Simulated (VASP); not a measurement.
Wanted: the native input for a VASP 6.6.1 run.

```
Task                   : single point
Functional             : PBE
Dispersion             : D3(BJ)
Potentials or basis    : VASP PAW PBE potentials, release 64 (Al, P)
Cutoff                 : 400 eV
k mesh                 : 9 × 9 × 1
Occupations            : gaussian, width 0.05 eV
Spin                   : no spin polarisation
Dipole correction      : yes
Further INCAR settings : ALGO = Normal; EDIFF = 1e-06; NBANDS = 16; NELMDL = -8
```

The structure of AlP lies in POSCAR:

```
AlP
1.0
    3.9263056458      0.0000000000      0.0000000000
   -1.9631528229      3.4002804323      0.0000000000
    0.0000000000      0.0000000000     17.5175017991
Al P
2 2
Direct
    0.3333333333      0.6666666667      0.2573854966
    0.3333333333      1.1666666667      0.4776652456
    0.6666666667      0.3333333333      0.2568859448
    0.0000000000      1.5000000000      0.4771656938
```

This cell differs from its parent crystal: layers slid over each other.

The input as run:

INCAR

```
SYSTEM = AlP
ALGO = Normal ; DIPOL = 0.5 0.5 0.367
EDIFF = 1E-6 ; ENCUT = 400
GGA = PE ; GGA_COMPAT = .False.
IDIPOL = 3 ; ISIF = 2
ISMEAR = 0 ; IVDW = 12
LASPH = .True. ; LCHARG = .False.
LDIPOL = .True. ; LREAL = .False.
LWAVE = .False. ; NBANDS = 16
NELM = 120 ; NELMDL = -8
PREC = Accurate ; SIGMA = 0.05
```

KPOINTS

```
k-points
0
Gamma
  9 9 1
  0 0 0
```

Potentials or basis: VASP PAW PBE potentials, release 64 (Al, P).

Run with:

```bash
$ cat potpaw_PBE.64/Al/POTCAR potpaw_PBE.64/P/POTCAR > POTCAR
$ mpirun -np 1 vasp_std > vasp.out
```

It gave:

The largest force is 0.191 eV/Å and the band gap on the k mesh is 1.83 eV (least direct gap 1.88 eV). The dispersion energy per atom is -0.176 eV.

Caveat: the cell differs from its parent crystal (layers slid over each other).

Wall time 120 s on 1 thread of Intel Xeon 8481C (shared host), peak memory 0.31 GiB.
